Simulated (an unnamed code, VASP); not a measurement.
**One calculation of Mg2AlCoC6N6, two programs**

Contents of INCAR:

```
SYSTEM = Mg2AlCoC6N6
PREC = Accurate ; ENCUT = 600
EDIFF = 1E-6 ; ISMEAR = 0
SIGMA = 0.01 ; LREAL = Auto
LASPH = .True. ; NELM = 100
ALGO = Normal ; ISIF = 3
LWAVE = .False. ; LCHARG = .False.
GGA = PE ; IBRION = 2
NSW = 100 ; EDIFFG = -0.01
```

The input KPOINTS:

```
regular mesh
0
Gamma
  6 6 6
  0 0 0
```

Contents of POSCAR:

```
Mg2AlCoC6N6
1.0
    0.0000000000      5.0555504084      5.0555504084
    5.0555504084      0.0000000000      5.0555504084
    5.0555504084      5.0555504084      0.0000000000
Mg Al Co C N
2 1 1 6 6
Direct
    0.2500000000      0.2500000000      0.2500000000
    0.7500000000      0.7500000000      0.7500000000
    0.5000000000      0.5000000000      0.5000000000
    0.0000000000      0.0000000000      0.0000000000
    0.8122480274      0.1877519726      0.1877519726
    0.1877519726      0.8122480274      0.1877519726
    0.1877519726      0.1877519726      0.8122480274
    0.1877519726      0.8122480274      0.8122480274
    0.8122480274      0.1877519726      0.8122480274
    0.8122480274      0.8122480274      0.1877519726
    0.6967168162      0.3032831838      0.3032831838
    0.3032831838      0.6967168162      0.3032831838
    0.3032831838      0.3032831838      0.6967168162
    0.3032831838      0.6967168162      0.6967168162
    0.6967168162      0.3032831838      0.6967168162
    0.6967168162      0.6967168162      0.3032831838
```

Input for the unnamed code:

```yaml
crystal:
  lattice:
    - [0.0, 5.0555504084, 5.0555504084]
    - [5.0555504084, 0.0, 5.0555504084]
    - [5.0555504084, 5.0555504084, 0.0]
  atoms:
    - { symbol: Mg, position: [0.25, 0.25, 0.25] }
    - { symbol: Mg, position: [0.75, 0.75, 0.75] }
    - { symbol: Al, position: [0.5, 0.5, 0.5] }
    - { symbol: Co, position: [0.0, 0.0, 0.0] }
    - { symbol: C, position: [0.8122480274, 0.1877519726, 0.1877519726] }
    - { symbol: C, position: [0.1877519726, 0.8122480274, 0.1877519726] }
    - { symbol: C, position: [0.1877519726, 0.1877519726, 0.8122480274] }
    - { symbol: C, position: [0.1877519726, 0.8122480274, 0.8122480274] }
    - { symbol: C, position: [0.8122480274, 0.1877519726, 0.8122480274] }
    - { symbol: C, position: [0.8122480274, 0.8122480274, 0.1877519726] }
    - { symbol: "N", position: [0.6967168162, 0.3032831838, 0.3032831838] }
    - { symbol: "N", position: [0.3032831838, 0.6967168162, 0.3032831838] }
    - { symbol: "N", position: [0.3032831838, 0.3032831838, 0.6967168162] }
    - { symbol: "N", position: [0.3032831838, 0.6967168162, 0.6967168162] }
    - { symbol: "N", position: [0.6967168162, 0.3032831838, 0.6967168162] }
    - { symbol: "N", position: [0.6967168162, 0.6967168162, 0.3032831838] }
basis:
  ecutwfc: 420
kpoints:
  mp_grid: { grid: [6, 6, 6] }
hamiltonian:
  xc: pbe
scf:
  occupations: { method: gaussian, width: 0.01 }
output:
  forces: true
  stress: true
  eigenvalues: true
  write_density: true
  write_potential: true
  elf: true
  volumetric_format: npy
relax:
  adjacent_minimum: "off"
  f_tol: 0.01
  max_steps: 80
  cell: { stress_tol: 0.05 }
```

Alike in both runs: task relaxation of cell and atoms; functional PBE; k mesh 6 × 6 × 6; occupations gaussian, width 0.01 eV; no spin polarisation.

|  | VASP | unnamed code |
| --- | --- | --- |
| version | VASP 6.6.1 | unnamed code |
| potentials or method | VASP PAW PBE potentials, release 64 (Mg, Al, Co, C, N) | scalar-relativistic, plane waves, PAW |
| plane-wave cutoff (eV) | 600 | 420 |
| valence electrons in the cell | 70 | 94 |

```tsv
	VASP	unnamed code	unnamed code less VASP
gap on the k mesh at the Fermi level, each at its own relaxed structure (eV)	0.03	0.01	-0.028
relaxed volume (Å³/atom)	16.08	16.12	+0.038
relaxed length of the cell vector where the two differ most in proportion (Å)	7.140	7.145	+0.0056
```

VASP's potentials hold 70 valence electrons a cell and the unnamed code's 94, so a difference there can come from the potentials and not from the codes.

Noted on VASP's run: the standard files for N, O and F lose accuracy on very short bonds.

Cost of the runs:

- unnamed code: 65 s of wall time on 1 thread of an Arm Neoverse V2, started by `dft run input.yaml --threads 1 --pin off --max-ram 2560MiB --backend cpu --events-out ev --progress --plain --runs-dir out`.

Each time is that of a single run on a host shared with other jobs, which can slow it. The unnamed code's time covers its whole relaxation, of 4 steps. The unnamed code was a development build.
